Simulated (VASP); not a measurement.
# Cs2AgBiBr6 in VASP: settings compared

Cs2AgBiBr6 is run at these levels: LDA, PBEsol, r2SCAN, PBE, LDA+U; tasks: single point.

Everything below comes from runs of VASP 6.6.1. Logs are shortened: lines on timing, memory, paths and dates and some standing lists are left out, and cuts for length are marked.

**1. The cell of the first run**

Symmetry: Fm-3m, No. 225, cubic system. Conventional cell: a = 11.232 Å, b = 11.232 Å, c = 11.232 Å, α = 90.00°, β = 90.00°, γ = 90.00°. Bi (site symmetry m-3m) has 6 Br at 2.81 Å within 3.7 Å. Within 5.2 Å of Cs (site symmetry -43m) lie 12 Br at 3.97 Å and 4 Bi at 4.86 Å and 4 Ag at 4.86 Å. Within 3.7 Å of Ag (site symmetry m-3m) lie 6 Br at 2.80 Å. Br (site symmetry 4mm) has 1 Ag at 2.80 Å and 1 Bi at 2.81 Å within 3.7 Å.

**2. Single point, LDA**

INCAR reads:

```
SYSTEM = Cs2AgBiBr6
ALGO     = Normal         ! electronic algorithm
EDIFF    = 1E-6           ! SCF threshold, eV
ENCUT    = 520            ! plane-wave cutoff, eV
GGA      = CA             ! functional
ISIF     = 2              ! what is computed and relaxed
ISMEAR   = 0              ! smearing method
LASPH    = .True.         ! aspherical terms in the spheres
LCHARG   = .False.        ! write CHGCAR
LREAL    = .False.        ! projectors in reciprocal space
LWAVE    = .False.        ! write WAVECAR
NBANDS   = 54             ! bands
NELM     = 100            ! most SCF steps
PREC     = Accurate       ! precision mode
SIGMA    = 0.01           ! smearing width, eV
```

KPOINTS reads:

```
k-points
0
Gamma
  4 4 4
  0 0 0
```

POSCAR reads:

```
Cs2AgBiBr6
1.0
    0.0000000000      5.6161000000      5.6161000000
    5.6161000000      0.0000000000      5.6161000000
    5.6161000000      5.6161000000      0.0000000000
Bi Cs Ag Br
1 2 1 6
Direct
    0.0000000000      0.0000000000      0.0000000000
    0.7500000000      0.7500000000      0.7500000000
    0.2500000000      0.2500000000      0.2500000000
    0.5000000000      0.5000000000      0.5000000000
    0.7494500000      0.7494500000      0.2505500000
    0.2505500000      0.2505500000      0.7494500000
    0.7494500000      0.2505500000      0.2505500000
    0.7494500000      0.2505500000      0.7494500000
    0.2505500000      0.7494500000      0.7494500000
    0.2505500000      0.7494500000      0.2505500000
```

Potentials or basis: VASP PAW LDA potentials, release 64 (Bi_d, Cs_sv, Ag, Br).

On the command line:

```bash
cat potpaw_LDA.64/Bi_d/POTCAR potpaw_LDA.64/Cs_sv/POTCAR potpaw_LDA.64/Ag/POTCAR potpaw_LDA.64/Br/POTCAR > POTCAR
mpirun -np 1 vasp_std > vasp.out
```

OUTCAR:

```text
SYSTEM = Cs2AgBiBr6
   EDIFF = 1E-6
   ENCUT = 520
   GGA = CA
   ISIF = 2
   ISMEAR = 0
   LASPH = .True.
   LREAL = .False.
   NELM = 100
   PREC = Accurate

 ion  position               nearest neighbor table
   1  0.000  0.000  0.000-   5 2.81   6 2.81   7 2.81   8 2.81   9 2.81  10 2.81
   2  0.750  0.750  0.750-
   3  0.250  0.250  0.250-
   4  0.500  0.500  0.500-   5 2.80   6 2.80   7 2.80   8 2.80   9 2.80  10 2.80
   5  0.749  0.749  0.251-   4 2.80   1 2.81
   6  0.251  0.251  0.749-   4 2.80   1 2.81
   7  0.749  0.251  0.251-   4 2.80   1 2.81
   8  0.749  0.251  0.749-   4 2.80   1 2.81
   9  0.251  0.749  0.749-   4 2.80   1 2.81
  10  0.251  0.749  0.251-   4 2.80   1 2.81

  LATTYP: Found a face centered cubic cell.
 ALAT       =    11.2322000000

  Lattice vectors:

 A1 = (   0.0000000000,   5.6161000000,   5.6161000000)
 A2 = (   5.6161000000,   0.0000000000,   5.6161000000)
 A3 = (   5.6161000000,   5.6161000000,   0.0000000000)

Analysis of symmetry for initial positions (statically):
=====================================================================
 Subroutine PRICEL returns:
 Original cell was already a primitive cell.

 Routine SETGRP: Setting up the symmetry group for a
 face centered cubic supercell.

 Subroutine GETGRP returns: Found 48 space group operations
 (whereof 48 operations were pure point group operations)
 out of a pool of 48 trial point group operations.

The static configuration has the point symmetry O_h .

Analysis of symmetry for dynamics (positions and initial velocities):
=====================================================================
 Subroutine PRICEL returns:
 Original cell was already a primitive cell.

 Routine SETGRP: Setting up the symmetry group for a
 face centered cubic supercell.

 Subroutine GETGRP returns: Found 48 space group operations
 (whereof 48 operations were pure point group operations)
 out of a pool of 48 trial point group operations.

The dynamic configuration has the point symmetry O_h .

 Subroutine INISYM returns: Found 48 space group operations
 (whereof 48 operations are pure point group operations),
 and found     1 'primitive' translations

[... 91 lines left out ...]
   ENCUT  =  520.0 eV  38.22 Ry    6.18 a.u.  14.77 14.77 14.77*2*pi/ulx,y,z
   NELM   =    100;   NELMIN=  2; NELMDL= -5     # of ELM steps
   EDIFF  = 0.1E-05   stopping-criterion for ELM
   LREAL  =      F    real-space projection
[... 7 lines left out ...]
   TEBEG  =    0.0;   TEEND  =   0.0 temperature during run
   PSTRESS=    0.0 pullay stress
   NELECT =      86.0000    total number of electrons
   NUPDOWN=      -1.0000    fix difference up-down
   EMIN   =  10.00;   EMAX   =-10.00  energy-range for DOS
   EFERMI =   0.00;   METHOD = LEGACY
   ISMEAR =     0;   SIGMA  =   0.01  broadening in eV -4-tet -1-fermi 0-gaus
   EFERMI_NEDOS =   21; number of points for ismear=-14 and -15
   IALGO  =     38    algorithm
   IMIX   =      4    mixing-type and parameters
     AMIX     =   0.40;   BMIX     =  1.00
     AMIX_MAG =   1.60;   BMIX_MAG =  1.00
  volume/ion in A,a.u.               =      35.43       239.07
  Fermi-wavevector in a.u.,A,eV,Ry     =   1.021244  1.929871 14.190049  1.042939
  Thomas-Fermi vector in A             =   2.154858
   LORBIT       =      0    0 simple, 1 ext, 2 COOP (PROOUT), +10 PAW based schemes
   GGA     = CA    functional components
   LHFCALC =     F    Hartree Fock is set to
   AEXX    =    0.0000 exact exchange contribution
   IVDW    =     0    specifies the selected vdW correction
   LEPSILON=     F    determine dielectric tensor
   LRPA    =     F    only Hartree local field effects (RPA)
 non-spin polarized calculation
 Gauss-broadening in eV      SIGMA  =   0.01
  energy-cutoff  :      520.00
  volume of cell :      354.27
 maximum number of plane-waves:      9577
   NGX = 29   NGY = 29   NGZ = 29

 number of electron      86.0000013 magnetization

 Free energy of the ion-electron system (eV)
  ---------------------------------------------------
  ext. energy  EPLUGINS =         0.00000000
  ---------------------------------------------------
  free energy    TOTEN  =       -34.17161826 eV

  energy without entropy =      -34.17161826  energy(sigma->0) =      -34.17161826

 E-fermi :   1.3508     XC(G=0):  -8.5684

 val. band max:        1.2818418027   @ k =   0.5000   0.5000   0.0000
 cond. band min:       2.3932948075   @ k =   0.5000   0.0000   0.0000
 fundamental gap:      1.1114530048
 Fermi energy:         1.3507622598

 k-point     1 :       0.0000    0.0000    0.0000
  band No.  band energies     occupation
      1     -21.7511      2.00000
      2     -21.7511      2.00000
      3     -21.7004      2.00000
      4     -21.7004      2.00000
      5     -21.7004      2.00000
      6     -19.4074      2.00000
[... 445 lines left out ...]
     53       7.0939      0.00000
     54       7.4571      0.00000

------------------------ aborting loop because EDIFF is reached ----------------------------------------

  FORCE on cell =-STRESS in cart. coord.  units (eV):
  Direction    XX          YY          ZZ          XY          YZ          ZX
  --------------------------------------------------------------------------------------
  -------------------------------------------------------------------------------------
  Total       -3.0942145     -3.0942145     -3.0942145      0.0000000      0.0000000      0.0000000
  in kB      -13.9935048    -13.9935048    -13.9935048      0.0000000      0.0000000      0.0000000
  external PRESSURE =     -13.9935048 kB  Pullay stress =       0.0000000 kB

 VOLUME and BASIS-vectors are now :
 -----------------------------------------------------------------------------
  energy-cutoff  :      520.00
  volume of cell :      354.27
      direct lattice vectors                 reciprocal lattice vectors
     0.000000000  5.616100000  5.616100000    -0.089029754  0.089029754  0.089029754
     5.616100000  0.000000000  5.616100000     0.089029754 -0.089029754  0.089029754
     5.616100000  5.616100000  0.000000000     0.089029754  0.089029754 -0.089029754

 POSITION                                       TOTAL-FORCE (eV/Angst)
 -----------------------------------------------------------------------------------
      0.00000      0.00000      0.00000         0.000000     -0.000000      0.000000
      8.42415      8.42415      8.42415         0.000000      0.000000     -0.000000
      2.80805      2.80805      2.80805         0.000000     -0.000000     -0.000000
      5.61610      5.61610      5.61610         0.000000      0.000000      0.000000
      5.61610      5.61610      8.41797         0.000000      0.000000     -0.340345
      5.61610      5.61610      2.81423         0.000000      0.000000      0.340345
      2.81423      5.61610      5.61610         0.340345      0.000000      0.000000
      5.61610      8.41797      5.61610         0.000000     -0.340345      0.000000
      8.41797      5.61610      5.61610        -0.340345      0.000000      0.000000
      5.61610      2.81423      5.61610         0.000000      0.340345      0.000000
 -----------------------------------------------------------------------------------
    total drift:                                0.000000      0.000000     -0.000000

  FREE ENERGIE OF THE ION-ELECTRON SYSTEM (eV)
  ---------------------------------------------------
  free  energy   TOTEN  =       -34.1716182590 eV

  energy  without entropy=      -34.1716182590  energy(sigma->0) =      -34.17161826
```

It used 170 s of CPU time on 1 thread of Intel(R) Xeon(R) Platinum 8488C (Sapphire Rapids), with other jobs on the host.

What came out:

| Item | Value |
| --- | --- |
| Free energy | -34.1716 eV |
| Pressure | -1.4 GPa |
| Largest force | 0.340 eV/Å |
| Band gap on the k mesh | 1.11 eV (least direct gap 2.34 eV) |

Forces in eV/Å, atoms in the order of the input:
```
Bi   0.000  0.000  0.000
Cs   0.000  0.000  0.000
Cs   0.000  0.000  0.000
Ag   0.000  0.000  0.000
Br   0.000  0.000 -0.340
Br   0.000  0.000  0.340
Br   0.340  0.000  0.000
Br   0.000 -0.340  0.000
Br  -0.340  0.000  0.000
Br   0.000  0.340  0.000
```

Levels at points of the mesh, in eV from the valence-band top:
```csv
k point,band 41,band 42,band 43,band 44,band 45,band 46
"(0.00, 0.00, 0.00)",-1.18,-0.69,-0.69,2.17,2.17,2.17
"(0.50, 0.00, 0.00)",-1.40,-1.26,-1.26,1.11,3.63,3.63
"(0.50, 0.50, 0.00)",-1.20,-0.70,0.00,2.71,2.71,3.10
```

Caveat: spin-orbit coupling is left out, which moves the levels of the heavy elements. A k mesh can miss the band edges.

**3. Single point, PBEsol**

INCAR reads:

```
PREC = Accurate ; ENCUT = 520
EDIFF = 1E-7 ; ISMEAR = 0
SIGMA = 0.01 ; LREAL = F
LASPH = T ; NELM = 80
ALGO = Normal ; ISIF = 2
LWAVE = F ; LCHARG = T
GGA = PS ; LELF = T
LVHAR = T ; NBANDS = 54
```

KPOINTS reads:

```
Automatic mesh
0
Gamma
  4 4 4
```

POSCAR is that of step 2.

Potentials or basis: VASP PAW PBE potentials, release 64 (Bi_d, Cs_sv, Ag, Br).

On the command line:

```bash
cat potpaw_PBE.64/Bi_d/POTCAR potpaw_PBE.64/Cs_sv/POTCAR potpaw_PBE.64/Ag/POTCAR potpaw_PBE.64/Br/POTCAR > POTCAR
mpirun -np 1 vasp_std > vasp.out
```

It used 240 s of CPU time on 1 thread of Intel(R) Xeon(R) Platinum 8488C (Sapphire Rapids), with other jobs on the host.

The run converged. Its results:

- Free energy: -31.7925 eV
- Pressure: 0.0 GPa
- Largest force: 0.308 eV/Å
- Band gap on the k mesh: 1.17 eV (least direct gap 2.39 eV)

Forces in eV/Å, atoms in the order of the input:
```
Bi   0.000  0.000  0.000
Cs   0.000  0.000  0.000
Cs   0.000  0.000  0.000
Ag   0.000  0.000  0.000
Br   0.000  0.000 -0.308
Br   0.000  0.000  0.308
Br   0.308  0.000  0.000
Br   0.000 -0.308  0.000
Br  -0.308  0.000  0.000
Br   0.000  0.308  0.000
```

Levels at points of the mesh, in eV from the valence-band top:
```csv
k point,band 41,band 42,band 43,band 44,band 45,band 46
"(0.00, 0.00, 0.00)",-1.22,-0.69,-0.69,2.22,2.22,2.22
"(0.50, 0.00, 0.00)",-1.40,-1.27,-1.27,1.17,3.67,3.67
"(0.50, 0.50, 0.00)",-1.24,-0.70,0.00,2.75,2.75,3.14
```

Caveat: the PAW data sets were made with another functional, which shifts forces and pressure a little; spin-orbit coupling is left out, which moves the levels of the heavy elements. A k mesh can miss the band edges.

**4. Single point, r2SCAN**

POSCAR is that of step 3.

INCAR.step1 reads:

```
SYSTEM = Cs2AgBiBr6
PREC = Accurate ; ENCUT = 520
ISMEAR = 0 ; SIGMA = 0.01
LREAL = .FALSE. ; LASPH = .TRUE.
NELM = 80 ; NBANDS = 54
GGA = PE ; ALGO = Normal
EDIFF = 1E-4 ; LWAVE = .TRUE.
LCHARG = .FALSE.
```

INCAR.step2 reads:

```
SYSTEM = Cs2AgBiBr6
PREC = Accurate ; ENCUT = 520
EDIFF = 1E-6 ; ISMEAR = 0
SIGMA = 0.01 ; LREAL = .FALSE.
LASPH = .TRUE. ; NELM = 80
ALGO = Normal ; ISIF = 2
LWAVE = .FALSE. ; LCHARG = .FALSE.
METAGGA = R2SCAN ; LMIXTAU = .TRUE.
NBANDS = 54 ; ISTART = 1
```

KPOINTS reads:

```
Automatic mesh
0
G
  4 4 4
  0 0 0
```

Potentials or basis: VASP PAW PBE potentials, release 64 (Bi_d, Cs_sv, Ag, Br).

On the command line:

```bash
cat potpaw_PBE.64/Bi_d/POTCAR potpaw_PBE.64/Cs_sv/POTCAR potpaw_PBE.64/Ag/POTCAR potpaw_PBE.64/Br/POTCAR > POTCAR
cp INCAR.step1 INCAR
mpirun -np 1 vasp_std > vasp.out
cp INCAR.step2 INCAR
mpirun -np 1 vasp_std > vasp.out
```

OUTCAR:

```text
SYSTEM = Cs2AgBiBr6
   PREC = Accurate
   ENCUT = 520
   EDIFF = 1E-6
   ISMEAR = 0
   LREAL = .FALSE.
   LASPH = .TRUE.
   NELM = 80
   ISIF = 2
   METAGGA = R2SCAN
   ISTART = 1

 ion  position               nearest neighbor table
   1  0.000  0.000  0.000-   5 2.81   6 2.81   7 2.81   8 2.81   9 2.81  10 2.81
   2  0.750  0.750  0.750-
   3  0.250  0.250  0.250-
   4  0.500  0.500  0.500-   5 2.80   6 2.80   7 2.80   8 2.80   9 2.80  10 2.80
   5  0.749  0.749  0.251-   4 2.80   1 2.81
   6  0.251  0.251  0.749-   4 2.80   1 2.81
   7  0.749  0.251  0.251-   4 2.80   1 2.81
[... 656 lines left out ...]
  in kB       10.1549744     10.1549744     10.1549744     -0.0000000     -0.0000000      0.0000000
  external PRESSURE =      10.1549744 kB  Pullay stress =       0.0000000 kB

 VOLUME and BASIS-vectors are now :
 -----------------------------------------------------------------------------
  energy-cutoff  :      520.00
  volume of cell :      354.27
      direct lattice vectors                 reciprocal lattice vectors
     0.000000000  5.616100000  5.616100000    -0.089029754  0.089029754  0.089029754
     5.616100000  0.000000000  5.616100000     0.089029754 -0.089029754  0.089029754
     5.616100000  5.616100000  0.000000000     0.089029754  0.089029754 -0.089029754

 POSITION                                       TOTAL-FORCE (eV/Angst)
 -----------------------------------------------------------------------------------
      0.00000      0.00000      0.00000        -0.000000     -0.000000      0.000000
      8.42415      8.42415      8.42415        -0.000000     -0.000000     -0.000000
      2.80805      2.80805      2.80805        -0.000000     -0.000000      0.000000
      5.61610      5.61610      5.61610        -0.000000     -0.000000     -0.000000
      5.61610      5.61610      8.41797        -0.000000     -0.000000     -0.247821
      5.61610      5.61610      2.81423        -0.000000     -0.000000      0.247821
      2.81423      5.61610      5.61610         0.247821     -0.000000      0.000000
      5.61610      8.41797      5.61610        -0.000000     -0.247821      0.000000
      8.41797      5.61610      5.61610        -0.247821     -0.000000      0.000000
      5.61610      2.81423      5.61610        -0.000000      0.247821      0.000000
 -----------------------------------------------------------------------------------
    total drift:                                0.000000      0.000000     -0.000000

  FREE ENERGIE OF THE ION-ELECTRON SYSTEM (eV)
  ---------------------------------------------------
  free  energy   TOTEN  =      -222.4809379629 eV

  energy  without entropy=     -222.4809379629  energy(sigma->0) =     -222.48093796
```

OUTCAR.step1:

```text
SYSTEM = Cs2AgBiBr6
   PREC = Accurate
   ENCUT = 520
   ISMEAR = 0
   LREAL = .FALSE.
   LASPH = .TRUE.
[... 689 lines left out ...]
      5.61610      8.41797      5.61610        -0.000000     -0.294113      0.000000
      8.41797      5.61610      5.61610        -0.294113      0.000000      0.000000
      5.61610      2.81423      5.61610        -0.000000      0.294113      0.000000
 -----------------------------------------------------------------------------------
    total drift:                                0.000000      0.000000     -0.000000

  FREE ENERGIE OF THE ION-ELECTRON SYSTEM (eV)
  ---------------------------------------------------
  free  energy   TOTEN  =       -29.4769019194 eV

  energy  without entropy=      -29.4769019194  energy(sigma->0) =      -29.47690192
```

It used 700 s of CPU time on 1 thread of Intel(R) Xeon(R) Platinum 8488C (Sapphire Rapids), with other jobs on the host.

What came out:

| Quantity | Value |
| --- | --- |
| Free energy | -222.4809 eV |
| Pressure | 1.0 GPa |
| Largest force | 0.248 eV/Å |
| Band gap on the k mesh | 1.65 eV (least direct gap 2.84 eV) |

Forces in eV/Å, atoms in the order of the input:
```
Bi   0.000  0.000  0.000
Cs   0.000  0.000  0.000
Cs   0.000  0.000  0.000
Ag   0.000  0.000  0.000
Br   0.000  0.000 -0.248
Br   0.000  0.000  0.248
Br   0.248  0.000  0.000
Br   0.000 -0.248  0.000
Br  -0.248  0.000  0.000
Br   0.000  0.248  0.000
```

Levels at points of the mesh, in eV from the valence-band top:
```tsv
k point	band 41	band 42	band 43	band 44	band 45	band 46
(0.00, 0.00, 0.00)	-1.38	-0.74	-0.74	2.67	2.67	2.67
(0.50, 0.00, 0.00)	-1.43	-1.37	-1.37	1.65	4.03	4.03
(0.50, 0.50, 0.00)	-1.40	-0.75	0.00	3.16	3.16	3.52
```

Caveat: the PAW data sets were made with another functional, which shifts forces and pressure a little; spin-orbit coupling is left out, which moves the levels of the heavy elements.

**5. Single point, PBE (atoms moved at random)**

INCAR reads:

```
SYSTEM = Cs2AgBiBr6
PREC = Accurate
ENCUT = 520
EDIFF = 1E-6
ISMEAR = -1
SIGMA = 0.05
LREAL = .False.
LASPH = .True.
NELM = 100
ALGO = Normal
ISIF = 2
LWAVE = .False.
LCHARG = .False.
GGA = PE
NBANDS = 54
```

KPOINTS reads:

```
regular mesh
0
Gamma
  4 4 4
  0 0 0
```

POSCAR reads:

```
Cs2AgBiBr6
1.0
    0.0000000000      5.6161000000      5.6161000000
    5.6161000000      0.0000000000      5.6161000000
    5.6161000000      5.6161000000      0.0000000000
Bi Cs Ag Br
1 2 1 6
Direct
    0.0024360000      0.0020410000      0.0034040000
    0.7419660000      0.7517540000      0.7554910000
    0.2555660000      0.2526220000      0.2507870000
    0.5069330000      0.4938040000      0.5015310000
    0.7461380000      0.7514440000      0.2518340000
    0.2556690000      0.2527370000      0.7475500000
    0.7506190000      0.2524580000      0.2486090000
    0.7562830000      0.2528300000      0.7452180000
    0.2527950000      0.7451400000      0.7501060000
    0.2498470000      0.7514210000      0.2456430000
```

On the command line:

```bash
cat potpaw_PBE.64/Bi_d/POTCAR potpaw_PBE.64/Cs_sv/POTCAR potpaw_PBE.64/Ag/POTCAR potpaw_PBE.64/Br/POTCAR > POTCAR
mpirun -np 1 vasp_std > vasp.out
```

Wall time 13 min (1 thread of Intel Xeon Platinum 8488C (Sapphire Rapids), shared host); peak memory 0.94 GiB.

The run converged. Its results:

* Free energy: -29.4571 eV
* Pressure: 1.9 GPa
* Largest force: 0.627 eV/Å
* Band gap on the k mesh: 1.24 eV (least direct gap 2.45 eV)

Forces on the atoms (eV/Å):
```
Bi  -0.334 -0.294 -0.083
Cs  -0.022  0.015  0.035
Cs  -0.009 -0.016 -0.023
Ag   0.094 -0.068  0.047
Br   0.003 -0.014 -0.127
Br  -0.002 -0.002  0.148
Br   0.356  0.003  0.007
Br  -0.004 -0.229 -0.004
Br  -0.106 -0.021  0.007
Br   0.024  0.626 -0.006
```

Stress tensor (GPa, compression positive):
```
 1.80 -0.01 -0.01
-0.01  2.19  0.00
-0.01  0.00  1.64
```

Levels at points of the mesh, in eV from the valence-band top:
| k point | band 41 | band 42 | band 43 | band 44 | band 45 | band 46 |
| --- | --- | --- | --- | --- | --- | --- |
| (0.00, 0.00, 0.00) | -1.24 | -0.73 | -0.67 | 2.21 | 2.26 | 2.38 |
| (0.50, 0.00, 0.00) | -1.41 | -1.30 | -1.27 | 1.25 | 3.64 | 3.73 |
| (0.00, 0.50, 0.00) | -1.40 | -1.30 | -1.26 | 1.24 | 3.62 | 3.73 |
| (0.00, 0.00, 0.50) | -1.42 | -1.28 | -1.27 | 1.25 | 3.62 | 3.75 |
| (0.50, 0.50, 0.50) | -1.42 | -1.29 | -1.25 | 1.25 | 3.62 | 3.75 |
| (0.50, 0.50, 0.00) | -1.27 | -0.73 | 0.00 | 2.76 | 2.90 | 3.06 |
| (0.00, 0.50, 0.50) | -1.28 | -0.72 | -0.01 | 2.70 | 2.90 | 3.13 |
| (0.50, 0.00, 0.50) | -1.26 | -0.68 | -0.04 | 2.71 | 2.77 | 3.29 |

Caveat: the cell differs from its parent crystal (atoms moved at random); spin-orbit coupling is left out, which moves the levels of the heavy elements. A k mesh can miss the band edges.

(Continued in part 2 of 2.)
